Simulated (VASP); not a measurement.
A run of VASP 6.6.1:

Contents of INCAR:

```
ALGO = Normal
EDIFF = 1E-6
ENCUT = 600
GGA = PE
GGA_COMPAT = F
ISIF = 2
ISMEAR = -1
LASPH = T
LCHARG = F
LREAL = F
LWAVE = F
NBANDS = 31
NELM = 120
PREC = Accurate
SIGMA = 0.02
```

KPOINTS

```
k-points
0
Gamma
  8 4 6
```

Contents of POSCAR:

```
Al3GaN4
1.0
    3.1131372949      0.0000000000      0.0000000000
    0.0000000000      6.2264767535      0.0000000000
    0.0000000000      0.0000000000      4.3985698813
Al N Ga
3 4 1
Direct
    0.0000000000      0.7527590376      0.0000090053
    0.5000000000      0.0000000000      0.5004135365
    0.0000000000      0.2472409624      0.0000090053
    0.5000000000      0.7564549778      0.2444475813
    0.0000000000      0.0000000000      0.7474504926
    0.5000000000      0.2435450222      0.2444475813
    0.0000000000      0.5000000000      0.7636897920
    0.5000000000      0.5000000000      0.4995330056
```

Potentials or basis: VASP PAW PBE potentials, release 64 (Al, N, Ga_d).

Command:

```console
$ cat potpaw_PBE.64/Al/POTCAR potpaw_PBE.64/N/POTCAR potpaw_PBE.64/Ga_d/POTCAR > POTCAR
$ mpirun -np 1 vasp_std > vasp.out
```

Hardware: 1 thread of AMD EPYC 9755 128-Core Processor, on a shared host.

Problem. Estimate the wall time of this run.

Solution. It took 2.4 min on 1 thread of AMD EPYC 9755 128-Core Processor (shared host), peak memory 0.28 GiB. Counts: scf iterations 14, k points 60.
